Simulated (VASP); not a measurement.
Crystal: InP.

```xyz
2
Lattice="0.0000 2.9538 2.9538 2.9538 0.0000 2.9538 2.9538 2.9538 0.0000" Properties=species:S:1:pos:R:3 pbc="T T T"
In    0.0000    0.0000    0.0000
P     1.4769    1.4769    1.4769
```

Program: VASP 6.6.1. Alike in all runs: task single point; potentials or basis VASP PAW PBE potentials, release 64 (In_d, P); no spin polarisation; cell as given; smearing gaussian 0.01 eV. Hardware: 1 thread of Intel(R) Xeon(R) Platinum 8375C CPU @ 2.90GHz (Ice Lake), with other jobs on the host.

Order these runs on this cell by their wall time, lowest first.
A. level HSE06; k mesh 4 × 4 × 4; cutoff (eV) 400; grid for exact exchange (PRECFOCK) Normal; screening parameter 0.2079 1/Å
B. level PBE; k mesh 6 × 6 × 6; cutoff (eV) 500
C. level r2SCAN; k mesh 6 × 6 × 6; cutoff (eV) 550
D. level PBE; k mesh 16 × 16 × 16; cutoff (eV) 500

B (11 s), C (33 s), D (81 s), A (320 s).

Caveats: some runs use coarse meshes.
